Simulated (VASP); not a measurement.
Input of a VASP 6.6.1 run:

The input POSCAR:

```
Si2NiPt
1.0
    3.3084777967      0.0000000000      0.0000000000
    0.0000000000      3.3084777967      0.0000000000
    0.0000000000      0.0000000000      4.8846869235
Si Ni Pt
2 1 1
Direct
    0.5000000000      0.5000000000      0.8502560018
    0.0000000000      0.0000000000      0.1645758067
    0.5000000000      0.5000000000      0.3245628961
    0.0000000000      0.0000000000      0.6606052954
```

Contents of INCAR.step1:

```
PREC     = Accurate       # precision mode
ENCUT    = 520            # plane-wave cutoff, eV
ISMEAR   = 0              # smearing method
SIGMA    = 0.1            # smearing width, eV
LREAL    = False          # projectors in reciprocal space
LASPH    = True           # aspherical terms in the spheres
NELM     = 80             # most SCF steps
NBANDS   = 22             # bands
GGA      = PE             # functional
ALGO     = Normal         # electronic algorithm
EDIFF    = 1E-4           # SCF threshold, eV
LWAVE    = True           # write WAVECAR
LCHARG   = False          # write CHGCAR
```

File INCAR.step2:

```
PREC     = Accurate       # precision mode
ENCUT    = 520            # plane-wave cutoff, eV
EDIFF    = 1E-7           # SCF threshold, eV
ISMEAR   = 0              # smearing method
SIGMA    = 0.1            # smearing width, eV
LREAL    = False          # projectors in reciprocal space
LASPH    = True           # aspherical terms in the spheres
NELM     = 80             # most SCF steps
ALGO     = Normal         # electronic algorithm
ISIF     = 2              # what is computed and relaxed
LWAVE    = False          # write WAVECAR
LCHARG   = False          # write CHGCAR
METAGGA  = R2SCAN         # meta-GGA
LMIXTAU  = True         
NBANDS   = 22             # bands
ISTART   = 1
```

File KPOINTS:

```
regular mesh
0
Gamma
  14 14 10
```

Potentials or basis: VASP PAW PBE potentials, release 64 (Si, Ni, Pt).

Command:

```console
$ cat potpaw_PBE.64/Si/POTCAR potpaw_PBE.64/Ni/POTCAR potpaw_PBE.64/Pt/POTCAR > POTCAR
$ cp INCAR.step1 INCAR
$ mpirun -np 1 vasp_std > vasp.out
$ cp INCAR.step2 INCAR
$ mpirun -np 1 vasp_std > vasp.out
```

(1) Predict the largest force.

(2) Predict the pressure.

(3) What does it give for the band gap on the k mesh?

Answers

(1) 0.084 eV/Å.

(2) -4.5 GPa.

(3) zero (bands 14 and 15 overlap by 2.65 eV).

Caveat: the cell stands under tension; the PAW data sets were made with another functional, which shifts forces and pressure a little; spin-orbit coupling is left out, which moves the levels of the heavy elements.

Time and hardware: a run of the r2SCAN single point behind this (4 atoms in its input) took 14 min of wall time on one MPI rank of Intel Xeon 8481C. The host was shared, so the time is rough.
